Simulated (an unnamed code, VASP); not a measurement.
# Ga3As2P: VASP beside the unnamed code

```
P As Ga
1.0
     3.95728    0.00000    0.00000
    -1.97864    3.42710    0.00000
     0.00000    0.00000    9.68178
P As Ga
1 2 3
Direct
  0.00000 0.00000 0.00011
  0.33333 0.66667 0.33039
  0.66667 0.33333 0.66946
  0.33333 0.66667 0.07708
  0.66667 0.33333 0.41677
  0.00000 0.00000 0.75619
```

Alike in both runs: task single point; functional r2SCAN; k mesh 12 × 12 × 4; no spin polarisation.

|  | VASP | unnamed code |
| --- | --- | --- |
| version | VASP 6.6.1 | unnamed code |
| potentials or method | VASP PAW PBE potentials, release 64 (P, As, Ga_d) | plane waves, PAW |
| plane-wave cutoff (eV) | 520 | 500 |
| occupations | gaussian, width 0.01 eV | fixed |
| valence electrons in the cell | 54 | 74 |

The unnamed code gave:

| Quantity | Value |
| --- | --- |
| gap on the k mesh at the Fermi level (eV) | 1.30 |
| pressure (GPa) | 0.0 |
| traceless stress, the component that is largest in VASP (GPa) | 0.14 |
| rms of the force components (eV/Å) | 0.001 |

**Question.** Estimate VASP's values.

**Answer.** gap on the k mesh at the Fermi level (eV): 1.28; pressure (GPa): 0.1; traceless stress, the component that is largest in VASP (GPa): 0.13; rms of the force components (eV/Å): 0.005.

VASP's potentials were made for PBE, not for r2SCAN. Atom by atom the forces differ by 0.004 eV/Å (rms over components). VASP's potentials hold 54 valence electrons a cell and the unnamed code's 74, so a difference there can come from the potentials and not from the codes.

Time and hardware:

|  | VASP | unnamed code |
| --- | --- | --- |
| wall time | not given | 45 s |
| run on | 1 core | 2 threads |
| processor | Intel Xeon 6975P-C (Granite Rapids) | Arm Neoverse V2 |
| launch command | `mpirun -np 1 vasp_std > vasp.out` | `dft run input.yaml --threads 2 --pin off --max-ram 3686MiB --backend cpu --events-out ev --progress --plain --runs-dir out` |

Each run was timed once on a shared host, so it is rough. A run may also have computed things that aren't shown. The unnamed code was a development build. These times show the scale of the cost.
